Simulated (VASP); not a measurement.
The system is HoAl3Br.

```
CELL_PARAMETERS angstrom
2.59836 1.50016 4.32276
-2.59836 1.50016 4.32276
0.00000 -3.00033 4.32276
ATOMIC_POSITIONS crystal
Ho 0.50000 0.50000 0.50000
Al 0.00000 0.00000 0.50000
Al 0.50000 0.00000 0.00000
Al 0.00000 0.50000 0.00000
Br 0.00000 0.00000 0.00000
```

The cell was generated, and may not be a known phase.

* Program: VASP 6.6.1
* Task: relaxation of cell and atoms
* Functional: PBE
* Potentials or basis: VASP PAW PBE potentials, release 64 (Ho_3, Al, Br), 4f in core
* Cutoff: 500 eV
* k mesh: 6 × 6 × 6
* Occupations: gaussian, width 0.1 eV
* Spin: no spin polarisation

At the start: pressure 30.8 GPa; volume 20.22 Å³/atom.

Problem. How do energy, volume and symmetry change on relaxing?

Solution. Over 7 steps the energy falls by 711.9 meV/atom and the volume is 30.67 Å³/atom (+51.7 %); space group R-3m (No. 166, to 0.1 Å) before and after.

Step by step:
| step | energy change (eV) | largest force (eV/Å) | pressure (GPa) | volume (Å³) |
| --- | --- | --- | --- | --- |
| 1 | 0.0000 | 0.0000 | 30.77 | 101.10 |
| 2 | -2.9106 | 0.0000 | -4.50 | 168.28 |
| 3 | -3.4410 | 0.0000 | 0.68 | 141.89 |
| 4 | -3.4412 | 0.0000 | 0.40 | 142.79 |
| 5 | -3.4836 | 0.0000 | 0.26 | 144.91 |
| 6 | -3.5536 | 0.0000 | 0.02 | 151.10 |
| 7 | -3.5595 | 0.0000 | 0.00 | 153.33 |

Final structure:
```
CELL_PARAMETERS angstrom
2.96348 1.71096 5.04012
-2.96348 1.71096 5.04012
0.00000 -3.42193 5.04012
ATOMIC_POSITIONS crystal
Ho 0.50000 0.50000 0.50000
Al 0.00000 0.00000 0.50000
Al 0.50000 0.00000 0.00000
Al 0.00000 0.50000 0.00000
Br 0.00000 0.00000 0.00000
```

Caveat: the volume moved by over 15 % at a fixed basis, so the end points are rough; the run has no spin polarisation.

Run time: the PBE cell relaxation behind this (5 atoms in its input) took 3.4 min of wall time on one MPI rank of Intel Xeon 6975P-C (Granite Rapids). Command: `mpirun -np 1 vasp_std > vasp.out`. The host was shared, so the time is rough.
